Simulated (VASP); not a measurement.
# Fe (P6_3/mmc) in VASP: notebook, part 2 of 2

VASP 6.6.1.

## Step 3: Single point, BLYP (9.78 Å³/atom)

This run uses another cell than the first one, of 9.78 Å³/atom.

The input, INCAR:

```
SYSTEM = Fe
AGGAC = 1.0
AGGAX = 1.0
ALDAC = 0.0
ALDAX = 1.0
ALGO = Normal
EDIFF = 1E-6
ENCUT = 520
GGA = B5
ISIF = 2
ISMEAR = -1
LASPH = .TRUE.
LCHARG = .TRUE.
LELF = .TRUE.
LREAL = .FALSE.
LVHAR = .TRUE.
LWAVE = .FALSE.
NBANDS = 15
NELM = 100
PREC = Accurate
SIGMA = 0.1
```

The input, KPOINTS:

```
k-points
0
G
  16 16 9
  0 0 0
```

The input, POSCAR:

```
Fe
1.0
    2.4280806207      0.0000000000      0.0000000000
   -1.2140403104      2.1027795000      0.0000000000
    0.0000000000      0.0000000000      3.8291374047
Fe
2
Direct
    0.3333333333      0.6666666667      0.2500000000
    0.6666666667      0.3333333333      0.7500000000
```

Potentials or basis: VASP PAW PBE potentials, release 64 (Fe).

Run with:

```
$ cat potpaw_PBE.64/Fe/POTCAR > POTCAR
$ mpirun -np 1 vasp_std > vasp.out
```

OUTCAR:

```text
SYSTEM = Fe
   EDIFF = 1E-6
   ENCUT = 520
   GGA = B5
   ISIF = 2
   ISMEAR = -1
   LASPH = .TRUE.
   LREAL = .FALSE.
   NELM = 100
   PREC = Accurate

 ion  position               nearest neighbor table
   1  0.333  0.667  0.250-   2 2.37   2 2.37   2 2.37   2 2.37   2 2.37   2 2.37
   2  0.667  0.333  0.750-   1 2.37   1 2.37   1 2.37   1 2.37   1 2.37   1 2.37

  LATTYP: Found a hexagonal cell.
 ALAT       =     2.4280806207
 C/A-ratio  =     1.5770223493

  Lattice vectors:

 A1 = (   2.4280806207,   0.0000000000,   0.0000000000)
 A2 = (  -1.2140403104,   2.1027795000,   0.0000000000)
 A3 = (   0.0000000000,   0.0000000000,   3.8291374047)

Analysis of symmetry for initial positions (statically):
=====================================================================
 Subroutine PRICEL returns:
 Original cell was already a primitive cell.

 Routine SETGRP: Setting up the symmetry group for a
 hexagonal supercell.

 Subroutine GETGRP returns: Found 24 space group operations
 (whereof 12 operations were pure point group operations)
 out of a pool of 24 trial point group operations.

The static configuration has the point symmetry D_3d.
[... 176 lines left out ...]
      6       6.6199      1.99999
      7       6.6199      1.99999
      8       6.9628      1.99981
      9       6.9628      1.99981
     10       8.6380      0.00109
     11       8.6380      0.00109
     12       8.7554      0.00034
     13      17.2178      0.00000
     14      30.4949      0.00000
[... 401 lines left out ...]
      2       3.9770      2.00000
      3       4.0596      2.00000
      4       4.5167      2.00000
      5       5.6860      2.00000
      6       6.4682      2.00000
      7       6.5396      2.00000
      8       7.7723      1.51568
      9       8.5932      0.00170
     10       8.8688      0.00011
     11       9.6258      0.00000
     12      17.5661      0.00000
     13      17.7287      0.00000
     14      19.6027      0.00000
     15      21.0310      0.00000

 [... further k-points ...]

------------------------ aborting loop because EDIFF is reached ----------------------------------------

  FORCE on cell =-STRESS in cart. coord.  units (eV):
  Direction    XX          YY          ZZ          XY          YZ          ZX
  --------------------------------------------------------------------------------------
  -------------------------------------------------------------------------------------
  Total        3.1077593      3.1077593      3.2477404     -0.0000000      0.0000000     -0.0000000
  in kB      254.6831268    254.6831269    266.1546739     -0.0000000      0.0000000     -0.0000000
  external PRESSURE =     258.5069759 kB  Pullay stress =       0.0000000 kB

 VOLUME and BASIS-vectors are now :
 -----------------------------------------------------------------------------
  energy-cutoff  :      520.00
  volume of cell :       19.55
      direct lattice vectors                 reciprocal lattice vectors
     2.428080621  0.000000000  0.000000000     0.411847939  0.237780519  0.000000000
    -1.214040310  2.102779500  0.000000000     0.000000000  0.475561037  0.000000000
     0.000000000  0.000000000  3.829137405     0.000000000  0.000000000  0.261155423

 POSITION                                       TOTAL-FORCE (eV/Angst)
 -----------------------------------------------------------------------------------
     -0.00000      1.40185      0.95728        -0.000000      0.000000      0.000000
      1.21404      0.70093      2.87185         0.000000      0.000000      0.000000
 -----------------------------------------------------------------------------------
    total drift:                                0.000000      0.000000     -0.000000

  FREE ENERGIE OF THE ION-ELECTRON SYSTEM (eV)
  ---------------------------------------------------
  free  energy   TOTEN  =       -14.0287220989 eV

  energy  without entropy=      -13.9481508717  energy(sigma->0) =      -13.98843649
```

Wall time 28 s (1 thread of Intel Xeon 6975P-C (Granite Rapids), shared host); peak memory 0.15 GiB.

What came out:

| Property | Result |
| --- | --- |
| Free energy | -14.0287 eV |
| Pressure | 25.9 GPa |
| Band gap on the k mesh | zero (bands 8 and 9 overlap by 1.99 eV) |

Levels at points of the mesh, in eV from the Fermi level:
| k point | band 6 | band 7 | band 8 | band 9 | band 10 | band 11 |
| --- | --- | --- | --- | --- | --- | --- |
| (0.00, 0.00, 0.00) | -1.27 | -1.27 | -0.92 | -0.92 | 0.75 | 0.75 |
| (0.50, 0.00, 0.00) | -1.58 | -1.11 | 0.86 | 1.10 | 1.15 | 2.92 |

Caveat: the cell stands under pressure; the PAW data sets were made with another functional, which shifts forces and pressure a little; the run has no spin polarisation. Spin polarisation is off, so any magnetic state and its effect on volume and gap are missing.

## Step 4: Single point, BLYP (10.20 Å³/atom)

This run uses another cell than the first one, of 10.20 Å³/atom.

The input, INCAR:

```
SYSTEM = Fe
  PREC = Accurate
  ENCUT = 520
  EDIFF = 1E-7
  ISMEAR = -1
  SIGMA = 0.1
  LREAL = .False.
  LASPH = .True.
  NELM = 100
  ALGO = Normal
  ISIF = 2
  LWAVE = .False.
  LCHARG = .True.
  GGA = B5
  ALDAX = 1.0
  AGGAX = 1.0
  AGGAC = 1.0
  ALDAC = 0.0
  LELF = .True.
  LVHAR = .True.
  NBANDS = 15
```

The input, KPOINTS:

```
regular mesh
0
Gamma
  16 16 9
  0 0 0
```

The input, POSCAR:

```
Fe
1.0
    2.4627721737      0.0000000000      0.0000000000
   -1.2313860869      2.1328232662      0.0000000000
    0.0000000000      0.0000000000      3.8838467591
Fe
2
Direct
    0.3333333333      0.6666666667      0.2500000000
    0.6666666667      0.3333333333      0.7500000000
```

Run with:

```
$ cat potpaw_PBE.64/Fe/POTCAR > POTCAR
$ mpirun -np 1 vasp_std > vasp.out
```

Wall time 27 s (1 thread of Intel Xeon 6975P-C (Granite Rapids), shared host); peak memory 0.15 GiB.

Results (log left out):

| Property | Result |
| --- | --- |
| Free energy | -14.1264 eV |
| Pressure | 11.5 GPa |
| Band gap on the k mesh | zero (bands 8 and 9 overlap by 1.87 eV) |

Stress tensor (GPa, compression positive):
```
11.31  0.00  0.00
 0.00 11.31  0.00
 0.00  0.00 11.83
```

Levels at points of the mesh, in eV from the Fermi level:
| k point | band 6 | band 7 | band 8 | band 9 | band 10 | band 11 |
| --- | --- | --- | --- | --- | --- | --- |
| (0.00, 0.00, 0.00) | -1.19 | -1.19 | -0.87 | -0.87 | 0.71 | 0.71 |
| (0.50, 0.00, 0.00) | -1.49 | -1.04 | 0.80 | 1.03 | 1.08 | 2.77 |

Caveat: the cell stands under pressure; the PAW data sets were made with another functional, which shifts forces and pressure a little; the run has no spin polarisation.

## Step 5: Single point, BLYP (10.63 Å³/atom)

This run uses another cell than the first one, of 10.63 Å³/atom.

The input, INCAR:

```
SYSTEM = Fe
  PREC = Accurate
  ENCUT = 520
  EDIFF = 1E-6
  ISMEAR = -1
  SIGMA = 0.1
  LREAL = .False.
  LASPH = .True.
  NELM = 100
  ALGO = Normal
  ISIF = 2
  LWAVE = .False.
  LCHARG = .False.
  GGA = B5
  ALDAX = 1.0
  AGGAX = 1.0
  AGGAC = 1.0
  ALDAC = 0.0
  NBANDS = 15
```

KPOINTS is that of step 4.

The input, POSCAR:

```
Fe
1.0
    2.4965129716      0.0000000000      0.0000000000
   -1.2482564858      2.1620436543      0.0000000000
    0.0000000000      0.0000000000      3.9370567515
Fe
2
Direct
    0.3333333333      0.6666666667      0.2500000000
    0.6666666667      0.3333333333      0.7500000000
```

Run with:

```
$ cat potpaw_PBE.64/Fe/POTCAR > POTCAR
$ mpirun -np 1 vasp_std > vasp.out
```

Run time: 30 s. Hardware: 1 thread of Intel Xeon 6975P-C (Granite Rapids), shared host; peak memory 0.16 GiB.

Results (log left out):

```yaml
Free_energy: -14.1559 eV
Pressure: 0.1 GPa
Band_gap_on_the_k_mesh: zero (bands 8 and 9 overlap by 1.76 eV)
```

Levels at points of the mesh, in eV from the Fermi level:
```
           k point  band 5  band 6  band 7  band 8  band 9  band 10  band 11  band 12
(0.00, 0.00, 0.00)   -1.42   -1.12   -1.12   -0.82   -0.82     0.67     0.67     0.83
(0.50, 0.00, 0.00)   -1.81   -1.41   -0.99    0.75    0.97     1.01     2.64     4.68
```

Caveat: the PAW data sets were made with another functional, which shifts forces and pressure a little; the run has no spin polarisation.

## Step 6: Overview

```tsv
cell	gap on the mesh (eV)	pressure (GPa)
a = 2.392, b = 2.392, c = 3.773 Å, angles 90.0, 90.0, 120.0°, 2 atoms	none	43.9
a = 2.428, b = 2.428, c = 3.829 Å, angles 90.0, 90.0, 120.0°, 2 atoms	none	25.9
a = 2.463, b = 2.463, c = 3.884 Å, angles 90.0, 90.0, 120.0°, 2 atoms	none	11.5
a = 2.497, b = 2.497, c = 3.937 Å, angles 90.0, 90.0, 120.0°, 2 atoms	none	0.1
```

Alike in all rows: task single point; level BLYP; potentials or basis VASP PAW PBE potentials, release 64 (Fe); no spin polarisation; k mesh 16 × 16 × 9; cutoff (eV) 520; smearing fermi-dirac 0.1 eV.

Caveats: the PAW data sets were made with another functional, which shifts forces and pressure a little; the run has no spin polarisation; the cell stands under pressure (at least some runs).

Total energies depend on the potentials used, so only differences within one code and one set of settings carry meaning.
